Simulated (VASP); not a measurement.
# HfN (Fm-3m) in VASP: notebook, part 2 of 2

VASP 6.6.1. Earlier steps stand in the parts before.

**3. Single point, LDA**

INCAR

```
PREC     = Accurate       # precision mode
ENCUT    = 600            # plane-wave cutoff, eV
EDIFF    = 1E-6           # SCF threshold, eV
ISMEAR   = 1              # smearing method
SIGMA    = 0.1            # smearing width, eV
LREAL    = Auto         
LASPH    = True           # aspherical terms in the spheres
NELM     = 120            # most SCF steps
ALGO     = Normal         # electronic algorithm
ISIF     = 2              # what is computed and relaxed
LWAVE    = False          # write WAVECAR
LCHARG   = True           # write CHGCAR
LELF     = True           # ELF
LVHAR    = True         
NBANDS   = 142            # bands
GGA_COMPAT= False
```

KPOINTS

```
Automatic mesh
0
Gamma
  2 2 2
```

POSCAR

```
HfN
1.0
   -4.5478633472      4.5478633472      4.5478633472
    4.5478633472     -4.5478633472      4.5478633472
    4.5478633472      4.5478633472     -4.5478633472
Hf N
16 16
Direct
    0.0000000000      0.0000000000      0.0000000000
    0.0000000000      0.2500000000      0.7500000000
    0.0000000000      0.5000000000      0.5000000000
    0.0000000000      0.7500000000      0.2500000000
    0.2500000000      0.0000000000      0.7500000000
    0.2500000000      0.2500000000      0.5000000000
    0.2500000000      0.5000000000      0.2500000000
    0.2500000000      0.7500000000      0.0000000000
    0.5000000000      0.0000000000      0.5000000000
    0.5000000000      0.2500000000      0.2500000000
    0.5000000000      0.5000000000      0.0000000000
    0.5000000000      0.7500000000      0.7500000000
    0.7500000000      0.0000000000      0.2500000000
    0.7500000000      0.2500000000      0.0000000000
    0.7500000000      0.5000000000      0.7500000000
    0.7500000000      0.7500000000      0.5000000000
    0.0000000000      0.0000000000      0.5000000000
    0.0000000000      0.2500000000      0.2500000000
    0.0000000000      0.5000000000      0.0000000000
    0.0000000000      0.7500000000      0.7500000000
    0.2500000000      0.0000000000      0.2500000000
    0.2500000000      0.2500000000      0.0000000000
    0.2500000000      0.5000000000      0.7500000000
    0.2500000000      0.7500000000      0.5000000000
    0.5000000000      0.0000000000      0.0000000000
    0.5000000000      0.2500000000      0.7500000000
    0.5000000000      0.5000000000      0.5000000000
    0.5000000000      0.7500000000      0.2500000000
    0.7500000000      0.0000000000      0.7500000000
    0.7500000000      0.2500000000      0.5000000000
    0.7500000000      0.5000000000      0.2500000000
    0.7500000000      0.7500000000      0.0000000000
```

Potentials or basis: VASP PAW LDA potentials, release 64 (Hf_pv, N).

Launch:

```console
cat potpaw_LDA.64/Hf_pv/POTCAR potpaw_LDA.64/N/POTCAR > POTCAR
mpirun -np 1 vasp_std > vasp.out
```

OUTCAR:

```text
PREC = Accurate
   ENCUT = 600
   EDIFF = 1E-6
   ISMEAR = 1
   LREAL = Auto
   LASPH = True
   NELM = 120
   ISIF = 2

 ion  position               nearest neighbor table
   1  0.000  0.000  0.000-  18 2.27  20 2.27  21 2.27  22 2.27  29 2.27  32 2.27  10 3.22  13 3.22
                            14 3.22   2 3.22   4 3.22   5 3.22   6 3.22   7 3.22   8 3.22  16 3.22
   2  0.000  0.250  0.750-  17 2.27  19 2.27  22 2.27  23 2.27  29 2.27  30 2.27  11 3.22  14 3.22
                            15 3.22   1 3.22   3 3.22   5 3.22   6 3.22   7 3.22   8 3.22  13 3.22
   3  0.000  0.500  0.500-  18 2.27  20 2.27  23 2.27  24 2.27  30 2.27  31 2.27  12 3.22  15 3.22
                            16 3.22   2 3.22   4 3.22   5 3.22   6 3.22   7 3.22   8 3.22  14 3.22
   4  0.000  0.750  0.250-  17 2.27  19 2.27  21 2.27  24 2.27  31 2.27  32 2.27   9 3.22  13 3.22
                            16 3.22   1 3.22   3 3.22   5 3.22   6 3.22   7 3.22   8 3.22  15 3.22
   5  0.250  0.000  0.750-  17 2.27  20 2.27  22 2.27  24 2.27  25 2.27  26 2.27  11 3.22  12 3.22
                            14 3.22   1 3.22   2 3.22   6 3.22   8 3.22   9 3.22  10 3.22   4 3.22
   6  0.250  0.250  0.500-  17 2.27  18 2.27  21 2.27  23 2.27  26 2.27  27 2.27  11 3.22  12 3.22
                            15 3.22   2 3.22   3 3.22   5 3.22   7 3.22   9 3.22  10 3.22   1 3.22
   7  0.250  0.500  0.250-  18 2.27  19 2.27  22 2.27  24 2.27  27 2.27  28 2.27  11 3.22  12 3.22
                            16 3.22   3 3.22   4 3.22   6 3.22   8 3.22   9 3.22  10 3.22   2 3.22
   8  0.250  0.750  0.000-  19 2.27  20 2.27  21 2.27  23 2.27  25 2.27  28 2.27  11 3.22  12 3.22
                            13 3.22   1 3.22   4 3.22   5 3.22   7 3.22   9 3.22  10 3.22   3 3.22
   9  0.500  0.000  0.500-  21 2.27  24 2.27  26 2.27  28 2.27  29 2.27  30 2.27  14 3.22  15 3.22
[... 17 lines left out ...]
  19  0.000  0.500  0.000-   2 2.27   4 2.27   7 2.27   8 2.27  14 2.27  15 2.27
  20  0.000  0.750  0.750-   1 2.27   3 2.27   5 2.27   8 2.27  15 2.27  16 2.27
  21  0.250  0.000  0.250-   1 2.27   4 2.27   6 2.27   8 2.27   9 2.27  10 2.27
  22  0.250  0.250  0.000-   1 2.27   2 2.27   5 2.27   7 2.27  10 2.27  11 2.27
[... 8 lines left out ...]
  31  0.750  0.500  0.250-   3 2.27   4 2.27  10 2.27  11 2.27  14 2.27  16 2.27
  32  0.750  0.750  0.000-   1 2.27   4 2.27  11 2.27  12 2.27  13 2.27  15 2.27

  LATTYP: Found a body centered cubic cell.
 ALAT       =     9.0957266944

  Lattice vectors:

 A1 = (  -4.5478633472,   4.5478633472,   4.5478633472)
 A2 = (   4.5478633472,  -4.5478633472,   4.5478633472)
 A3 = (   4.5478633472,   4.5478633472,  -4.5478633472)

[... 161 lines left out ...]
   NGX = 31   NGY = 31   NGZ = 31

 number of electron     240.0000033 magnetization

 Free energy of the ion-electron system (eV)
  ---------------------------------------------------
  ext. energy  EPLUGINS =         0.00000000
  ---------------------------------------------------
  free energy    TOTEN  =      -380.30219496 eV

  energy without entropy =     -380.23040360  energy(sigma->0) =     -380.27826450

 E-fermi :   8.0309     XC(G=0): -12.8802

 val. band max:        8.0105492246   @ k =   0.5000   0.0000   0.0000
 cond. band min:       8.2582038287   @ k =   0.5000   0.0000   0.0000
 fundamental gap:      0.2476546040
 Fermi energy:         8.0309100048

 k-point     1 :       0.0000    0.0000    0.0000
  band No.  band energies     occupation
      1     -23.7669      2.00000
      2     -23.7669      2.00000
      3     -23.7669      2.00000
      4     -23.6600      2.00000
      5     -23.6600      2.00000
      6     -23.6600      2.00000
[... 394 lines left out ...]
    131      10.7909      0.00000
    132      10.7913      0.00000
 [bands above 132 left out]

------------------------ aborting loop because EDIFF is reached ----------------------------------------

  FORCE on cell =-STRESS in cart. coord.  units (eV):
  Direction    XX          YY          ZZ          XY          YZ          ZX
  --------------------------------------------------------------------------------------
  -------------------------------------------------------------------------------------
  Total      -35.4711020    -35.4711020    -35.4711020     -0.0000000      0.0000000     -0.0000000
  in kB     -151.0438520   -151.0438520   -151.0438520     -0.0000000      0.0000000     -0.0000000
  external PRESSURE =    -151.0438520 kB  Pullay stress =       0.0000000 kB

 VOLUME and BASIS-vectors are now :
 -----------------------------------------------------------------------------
  energy-cutoff  :      600.00
  volume of cell :      376.25
      direct lattice vectors                 reciprocal lattice vectors
    -4.547863347  4.547863347  4.547863347     0.000000000  0.109941738  0.109941738
     4.547863347 -4.547863347  4.547863347     0.109941738  0.000000000  0.109941738
     4.547863347  4.547863347 -4.547863347     0.109941738  0.109941738  0.000000000

 POSITION                                       TOTAL-FORCE (eV/Angst)
 -----------------------------------------------------------------------------------
      0.00000      0.00000      0.00000        -0.000000      0.000000      0.000000
      4.54786      2.27393     -2.27393        -0.000000      0.000000     -0.000000
      4.54786      0.00000      0.00000         0.000000     -0.000000      0.000000
      4.54786     -2.27393      2.27393         0.000000     -0.000000      0.000000
      2.27393      4.54786     -2.27393         0.000000      0.000000     -0.000000
      2.27393      2.27393      0.00000        -0.000000      0.000000      0.000000
[... 24 lines left out ...]
      0.00000      2.27393      4.54786        -0.000000     -0.000000      0.000000
      0.00000      0.00000      6.82180         0.000000      0.000000      0.000000
 -----------------------------------------------------------------------------------
    total drift:                                0.000000      0.000000     -0.000000

  FREE ENERGIE OF THE ION-ELECTRON SYSTEM (eV)
  ---------------------------------------------------
  free  energy   TOTEN  =      -380.3021949550 eV

  energy  without entropy=     -380.2304036025  energy(sigma->0) =     -380.27826450
```

OSZICAR:

```text
N       E                     dE             d eps       ncg     rms          rms(c)
DAV:   1     0.151323457030E+04    0.15132E+04   -0.14376E+05   852   0.189E+03
DAV:   2    -0.291634732473E+03   -0.18049E+04   -0.17358E+04  1006   0.469E+02
DAV:   3    -0.425346127864E+03   -0.13371E+03   -0.13179E+03  1032   0.944E+01
DAV:   4    -0.428134704981E+03   -0.27886E+01   -0.27387E+01   984   0.134E+01
DAV:   5    -0.428193434533E+03   -0.58730E-01   -0.58284E-01   970   0.169E+00    0.194E+02
DAV:   6    -0.382398063703E+03    0.45795E+02   -0.29797E+02   938   0.345E+01    0.164E+02
DAV:   7    -0.380750098841E+03    0.16480E+01   -0.22342E+01   954   0.119E+01    0.767E+01
DAV:   8    -0.380366005584E+03    0.38409E+00   -0.13344E+00   952   0.328E+00    0.118E+01
DAV:   9    -0.380316293169E+03    0.49712E-01   -0.56630E-01   960   0.168E+00    0.858E+00
DAV:  10    -0.380302325597E+03    0.13968E-01   -0.97339E-02   952   0.740E-01    0.136E+00
DAV:  11    -0.380302211403E+03    0.11419E-03   -0.48128E-03   992   0.191E-01    0.124E-01
DAV:  12    -0.380302196157E+03    0.15246E-04   -0.12780E-04   992   0.320E-02    0.161E-01
DAV:  13    -0.380302195054E+03    0.11032E-05   -0.16364E-05   872   0.807E-03    0.957E-03
DAV:  14    -0.380302194955E+03    0.99033E-07   -0.12081E-06   592   0.253E-03
   1 F= -.38030219E+03 E0= -.38027826E+03  d E =-.717914E-01
```

stdout:

```text
POSCAR found type information on POSCAR HfN
 POSCAR found :  2 types and      32 ions
 scaLAPACK will be used
 LDA part: xc-table for (Slater(with rela. corr.)+CA(PZ))
 , standard interpolation
 POSCAR, INCAR and KPOINTS ok, starting setup
 FFT: planning ... GRIDC
 FFT: planning ... GRID_SOFT
 FFT: planning ... GRID
 WAVECAR not read
 entering main loop
```

Wall time 10 min (1 thread of Oxide Virtual Turin-like, shared host); peak memory 0.46 GiB.

Results:

```
Free energy            : -380.3022 eV
Pressure               : -15.1 GPa
Band gap on the k mesh : zero (bands 120 and 121 overlap by 1.74 eV)
```

Caveat: the k points lie up to 0.49 Å⁻¹ apart, too coarse for converged energies and pressures of a metal; spin-orbit coupling is left out, which moves the levels of the heavy elements.

**4. Single point, PBEsol**

INCAR

```
PREC = Accurate ; ENCUT = 600
EDIFF = 1E-6 ; ISMEAR = 1
SIGMA = 0.1 ; LREAL = Auto
LASPH = T ; NELM = 120
ALGO = Normal ; ISIF = 2
LWAVE = F ; LCHARG = T
GGA = PS ; LELF = T
LVHAR = T ; NBANDS = 142
GGA_COMPAT = F
```

KPOINTS

```
regular mesh
0
Gamma
  2 2 2
```

POSCAR is that of step 3.

Potentials or basis: VASP PAW PBE potentials, release 64 (Hf_pv, N).

Launch:

```console
cat potpaw_PBE.64/Hf_pv/POTCAR potpaw_PBE.64/N/POTCAR > POTCAR
mpirun -np 1 vasp_std > vasp.out
```

OUTCAR:

```text
PREC = Accurate
   ENCUT = 600
   EDIFF = 1E-6
   ISMEAR = 1
   LREAL = Auto
   LASPH = T
   NELM = 120
   ISIF = 2
   GGA = PS

 ion  position               nearest neighbor table
   1  0.000  0.000  0.000-  18 2.27  20 2.27  21 2.27  22 2.27  29 2.27  32 2.27  10 3.22  13 3.22
                            14 3.22   2 3.22   4 3.22   5 3.22   6 3.22   7 3.22   8 3.22  16 3.22
   2  0.000  0.250  0.750-  17 2.27  19 2.27  22 2.27  23 2.27  29 2.27  30 2.27  11 3.22  14 3.22
                            15 3.22   1 3.22   3 3.22   5 3.22   6 3.22   7 3.22   8 3.22  13 3.22
   3  0.000  0.500  0.500-  18 2.27  20 2.27  23 2.27  24 2.27  30 2.27  31 2.27  12 3.22  15 3.22
                            16 3.22   2 3.22   4 3.22   5 3.22   6 3.22   7 3.22   8 3.22  14 3.22
   4  0.000  0.750  0.250-  17 2.27  19 2.27  21 2.27  24 2.27  31 2.27  32 2.27   9 3.22  13 3.22
                            16 3.22   1 3.22   3 3.22   5 3.22   6 3.22   7 3.22   8 3.22  15 3.22
   5  0.250  0.000  0.750-  17 2.27  20 2.27  22 2.27  24 2.27  25 2.27  26 2.27  11 3.22  12 3.22
                            14 3.22   1 3.22   2 3.22   6 3.22   8 3.22   9 3.22  10 3.22   4 3.22
   6  0.250  0.250  0.500-  17 2.27  18 2.27  21 2.27  23 2.27  26 2.27  27 2.27  11 3.22  12 3.22
                            15 3.22   2 3.22   3 3.22   5 3.22   7 3.22   9 3.22  10 3.22   1 3.22
   7  0.250  0.500  0.250-  18 2.27  19 2.27  22 2.27  24 2.27  27 2.27  28 2.27  11 3.22  12 3.22
                            16 3.22   3 3.22   4 3.22   6 3.22   8 3.22   9 3.22  10 3.22   2 3.22
   8  0.250  0.750  0.000-  19 2.27  20 2.27  21 2.27  23 2.27  25 2.27  28 2.27  11 3.22  12 3.22
                            13 3.22   1 3.22   4 3.22   5 3.22   7 3.22   9 3.22  10 3.22   3 3.22
   9  0.500  0.000  0.500-  21 2.27  24 2.27  26 2.27  28 2.27  29 2.27  30 2.27  14 3.22  15 3.22
[... 17 lines left out ...]
  19  0.000  0.500  0.000-   2 2.27   4 2.27   7 2.27   8 2.27  14 2.27  15 2.27
  20  0.000  0.750  0.750-   1 2.27   3 2.27   5 2.27   8 2.27  15 2.27  16 2.27
  21  0.250  0.000  0.250-   1 2.27   4 2.27   6 2.27   8 2.27   9 2.27  10 2.27
  22  0.250  0.250  0.000-   1 2.27   2 2.27   5 2.27   7 2.27  10 2.27  11 2.27
[... 8 lines left out ...]
  31  0.750  0.500  0.250-   3 2.27   4 2.27  10 2.27  11 2.27  14 2.27  16 2.27
  32  0.750  0.750  0.000-   1 2.27   4 2.27  11 2.27  12 2.27  13 2.27  15 2.27

  LATTYP: Found a body centered cubic cell.
 ALAT       =     9.0957266944

  Lattice vectors:

[... 160 lines left out ...]
 Methfessel and Paxton  Order N= 1 SIGMA  =   0.10
  energy-cutoff  :      600.00
  volume of cell :      376.25
 maximum number of plane-waves:     12646
 NGX is ok and might be reduce to    64

 number of electron     240.0000052 magnetization

 Free energy of the ion-electron system (eV)
  ---------------------------------------------------
  ext. energy  EPLUGINS =         0.00000000
  ---------------------------------------------------
  free energy    TOTEN  =      -366.92682309 eV

  energy without entropy =     -366.85398617  energy(sigma->0) =     -366.90254411

 E-fermi :   8.0331     XC(G=0): -12.7927

 val. band max:        8.0127756425   @ k =   0.5000   0.0000   0.0000
 cond. band min:       8.2693193695   @ k =   0.5000   0.0000   0.0000
 fundamental gap:      0.2565437270
 Fermi energy:         8.0330536679

 k-point     1 :       0.0000    0.0000    0.0000
  band No.  band energies     occupation
      1     -23.8721      2.00000
      2     -23.8721      2.00000
      3     -23.8721      2.00000
      4     -23.7683      2.00000
      5     -23.7683      2.00000
      6     -23.7683      2.00000
[... 394 lines left out ...]
    131      10.8436      0.00000
    132      10.8460      0.00000
 [bands above 132 left out]

------------------------ aborting loop because EDIFF is reached ----------------------------------------

  FORCE on cell =-STRESS in cart. coord.  units (eV):
  Direction    XX          YY          ZZ          XY          YZ          ZX
  --------------------------------------------------------------------------------------
  -------------------------------------------------------------------------------------
  Total      -23.2169976    -23.2169976    -23.2169976      0.0000000      0.0000000      0.0000000
  in kB      -98.8631463    -98.8631463    -98.8631463      0.0000000      0.0000000      0.0000000
  external PRESSURE =     -98.8631463 kB  Pullay stress =       0.0000000 kB

 VOLUME and BASIS-vectors are now :
 -----------------------------------------------------------------------------
  energy-cutoff  :      600.00
  volume of cell :      376.25
      direct lattice vectors                 reciprocal lattice vectors
    -4.547863347  4.547863347  4.547863347     0.000000000  0.109941738  0.109941738
     4.547863347 -4.547863347  4.547863347     0.109941738  0.000000000  0.109941738
     4.547863347  4.547863347 -4.547863347     0.109941738  0.109941738  0.000000000

 POSITION                                       TOTAL-FORCE (eV/Angst)
 -----------------------------------------------------------------------------------
      0.00000      0.00000      0.00000         0.000000      0.000000     -0.000000
      4.54786      2.27393     -2.27393         0.000000      0.000000      0.000000
      4.54786      0.00000      0.00000         0.000000      0.000000      0.000000
      4.54786     -2.27393      2.27393        -0.000000     -0.000000      0.000000
      2.27393      4.54786     -2.27393         0.000000     -0.000000      0.000000
      2.27393      2.27393      0.00000        -0.000000      0.000000     -0.000000
[... 24 lines left out ...]
      0.00000      2.27393      4.54786        -0.000000     -0.000000      0.000000
      0.00000      0.00000      6.82180        -0.000000      0.000000     -0.000000
 -----------------------------------------------------------------------------------
    total drift:                                0.000000      0.000000     -0.000000

  FREE ENERGIE OF THE ION-ELECTRON SYSTEM (eV)
  ---------------------------------------------------
  free  energy   TOTEN  =      -366.9268230875 eV

  energy  without entropy=     -366.8539861656  energy(sigma->0) =     -366.90254411
```

Wall time 15 min (1 thread of Oxide Virtual Turin-like, shared host); peak memory 0.6 GiB.

Results:

- Free energy: -366.9268 eV
- Pressure: -9.9 GPa
- Band gap on the k mesh: zero (bands 120 and 121 overlap by 1.75 eV)

Levels at points of the mesh, in eV from the Fermi level:
```
           k point  band 114  band 115  band 116  band 117  band 118  band 119  band 120  band 121  band 122  band 123
(0.00, 0.00, 0.00)     -2.97     -2.97     -0.37     -0.37     -0.37      1.61      1.73      1.73      1.73      1.73
(0.50, 0.00, 0.00)     -1.45     -1.45     -1.45     -0.86     -0.86     -0.02     -0.02     -0.02     -0.02      0.24
(0.50, 0.50, 0.50)     -2.42     -2.42     -2.42     -2.42     -2.42      1.09      1.09      1.09      1.09      1.09
```

Caveat: the k points lie up to 0.49 Å⁻¹ apart, too coarse for converged energies and pressures of a metal; the PAW data sets were made with another functional, which shifts forces and pressure a little; spin-orbit coupling is left out, which moves the levels of the heavy elements.

**5. Single point, r2SCAN**

POSCAR is that of step 4.

INCAR.step1

```
SYSTEM = HfN
  PREC = Accurate
  ENCUT = 660
  ISMEAR = 1
  SIGMA = 0.1
  LREAL = Auto
  LASPH = .True.
  NELM = 120
  NBANDS = 142
  GGA = PE
  ALGO = Normal
  EDIFF = 1E-5
  LWAVE = .True.
  LCHARG = .False.
  GGA_COMPAT = .False.
```

INCAR.step2

```
SYSTEM = HfN
  PREC = Accurate
  ENCUT = 660
  EDIFF = 1E-6
  ISMEAR = 1
  SIGMA = 0.1
  LREAL = Auto
  LASPH = .True.
  NELM = 120
  ALGO = Normal
  ISIF = 2
  LWAVE = .False.
  LCHARG = .False.
  METAGGA = R2SCAN
  LMIXTAU = .True.
  NBANDS = 142
  ISTART = 1
  GGA_COMPAT = .False.
```

KPOINTS

```
Automatic mesh
0
Gamma
  2 2 2
  0 0 0
```

Launch:

```console
cat potpaw_PBE.64/Hf_pv/POTCAR potpaw_PBE.64/N/POTCAR > POTCAR
cp INCAR.step1 INCAR
mpirun -np 1 vasp_std > vasp.out
cp INCAR.step2 INCAR
mpirun -np 1 vasp_std > vasp.out
```

Wall time 49 min (1 thread of Oxide Virtual Turin-like, shared host); peak memory 0.84 GiB.

Results (log left out):

```yaml
Free_energy: -931.0390 eV
Pressure: -6.1 GPa
Band_gap_on_the_k_mesh: zero (bands 120 and 121 overlap by 1.76 eV)
```

Levels at points of the mesh, in eV from the Fermi level:
```tsv
k point	band 114	band 115	band 116	band 117	band 118	band 119	band 120	band 121	band 122	band 123
(0.00, 0.00, 0.00)	-3.43	-3.43	-0.35	-0.35	-0.35	1.74	1.74	1.74	1.74	1.74
(0.50, 0.00, 0.00)	-1.56	-1.56	-1.56	-0.90	-0.90	-0.02	-0.02	-0.02	-0.02	0.20
(0.50, 0.50, 0.50)	-2.45	-2.45	-2.45	-2.45	-2.45	1.09	1.09	1.09	1.09	1.09
```

Caveat: the k points lie up to 0.49 Å⁻¹ apart, too coarse for converged energies and pressures of a metal; the PAW data sets were made with another functional, which shifts forces and pressure a little; spin-orbit coupling is left out, which moves the levels of the heavy elements.

**6. The runs side by side**

```tsv
task	level	potentials or basis	cell	k mesh	cutoff (eV)	gap on the mesh (eV)	pressure (GPa)
relaxation of cell and atoms	PBE	VASP PAW PBE potentials, release 64 (Hf_pv, N)	relaxed from a = 3.190 Å, angles 60.0°, 2 atoms, atomic positions A	15 × 15 × 15	600	none	0.0
single point	LDA	VASP PAW LDA potentials, release 64 (Hf_pv, N)	a = 7.877 Å, angles 109.5°, 32 atoms, atomic positions B	2 × 2 × 2	600	none	-15.1
single point	PBEsol	VASP PAW PBE potentials, release 64 (Hf_pv, N)	a = 7.877 Å, angles 109.5°, 32 atoms, atomic positions B	2 × 2 × 2	600	none	-9.9
single point	r2SCAN	VASP PAW PBE potentials, release 64 (Hf_pv, N)	a = 7.877 Å, angles 109.5°, 32 atoms, atomic positions B	2 × 2 × 2	660	none	-6.1
```

Alike in all rows: no spin polarisation; smearing methfessel-paxton 0.1 eV.

Caveats: some runs use coarse meshes; spin-orbit coupling is left out, which moves the levels of the heavy elements; the PAW data sets were made with another functional, which shifts forces and pressure a little (at least some runs); an odd number of electrons without spin polarisation forces a metal (at least some runs); a magnetic or distorted state may lie lower (at least some runs).

Absolute energies hang on the potentials; compare differences alone.

The gap in the log of VASP goes by the Fermi energy; the results here count the filled bands.